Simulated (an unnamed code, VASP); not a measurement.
NaSnI3 in VASP and in the unnamed code

Contents of POSCAR:

```
NaSnI3
1.0
    6.1395237376      0.0000000000      0.0000000000
    0.0000000000      6.1395237376      0.0000000000
    0.0000000000      0.0000000000      6.2159598417
Na Sn I
1 1 3
Direct
    0.0000000000      0.0000000000      0.0000000000
    0.5000000000      0.5000000000      0.5000000000
    0.5000000000      0.5000000000      0.0000000000
    0.5000000000      0.0000000000      0.5000000000
    0.0000000000      0.5000000000      0.5000000000
```

Contents of INCAR.step1:

```
SYSTEM = NaSnI3
PREC = Accurate
ENCUT = 520
ISMEAR = 0
SIGMA = 0.01
LREAL = .FALSE.
LASPH = .TRUE.
NELM = 60
NBANDS = 29
GGA = PE
ALGO = Normal
EDIFF = 1E-4
LWAVE = .TRUE.
LCHARG = .FALSE.
```

INCAR.step2

```
SYSTEM = NaSnI3
PREC = Accurate
ENCUT = 520
EDIFF = 1E-6
ISMEAR = 0
SIGMA = 0.01
LREAL = .FALSE.
LASPH = .TRUE.
NELM = 60
ALGO = Normal
ISIF = 2
LWAVE = .FALSE.
LCHARG = .FALSE.
METAGGA = R2SCAN
LMIXTAU = .TRUE.
NBANDS = 29
ISTART = 1
```

KPOINTS

```
Automatic mesh
0
G
  4 4 4
  0 0 0
```

Input for the unnamed code:

```yaml
crystal:
  lattice:
    - [6.1395237376, 0.0, 0.0]
    - [0.0, 6.1395237376, 0.0]
    - [0.0, 0.0, 6.2159598417]
  atoms:
    - { symbol: Na, position: [0.0, 0.0, 0.0] }
    - { symbol: Sn, position: [0.5, 0.5, 0.5] }
    - { symbol: I, position: [0.5, 0.5, 0.0] }
    - { symbol: I, position: [0.5, 0.0, 0.5] }
    - { symbol: I, position: [0.0, 0.5, 0.5] }
kpoints:
  mp_grid: { grid: [4, 4, 4] }
  band_path:
    path: [[0.0, 0.0, 0.0], [0.0, 0.5, 0.0], [0.5, 0.5, 0.0], [0.5, 0.5, 0.5]]
    npoints: 1
hamiltonian:
  xc: r2scan
scf:
  occupations: { method: fixed }
  n_extra_bands: 5
output:
  forces: true
  stress: true
  eigenvalues: true
```

Change from the starting cell: epitaxial_xy strain -1.0%.

Alike in both runs: task single point; functional r2SCAN; k mesh 4 × 4 × 4; no spin polarisation.

|  | VASP | unnamed code |
| --- | --- | --- |
| version | VASP 6.6.1 | unnamed code |
| potentials or method | VASP PAW PBE potentials, release 64 (Na_pv, Sn_d, I) | plane waves, PAW |
| plane-wave cutoff (eV) | 520 | 500 |
| occupations | gaussian, width 0.01 eV | fixed |
| valence electrons in the cell | 42 | 74 |

```csv
,VASP,unnamed code,unnamed code less VASP
gap on the k mesh at the Fermi level (eV),0.26,0.26,0.000
pressure (GPa),0.3,0.3,+0.02
"traceless stress, the component that is largest in VASP (GPa)",-0.32,-0.32,-0.003
```

VASP's potentials were made for PBE, not for r2SCAN. VASP's potentials hold 42 valence electrons a cell and the unnamed code's 74, so a difference there can come from the potentials and not from the codes.

Spin-orbit coupling is off throughout.

How long it took:

|  | VASP | unnamed code |
| --- | --- | --- |
| wall time | not given | 15 s |
| run on | 1 core | 4 threads |
| processor | virtual AMD Turin | Intel Xeon at 2.5 GHz (Skylake/Cascade Lake) |
| launch command | `mpirun -np 1 vasp_std > vasp.out` | `dft run input.yaml --threads 4 --pin off --max-ram 4608MiB --backend cpu --events-out ev --progress --plain --runs-dir out` |

Each run was timed once on a shared host, so it is rough. A run may also have computed things that aren't shown. The unnamed code was a development build. These times show the scale of the cost.
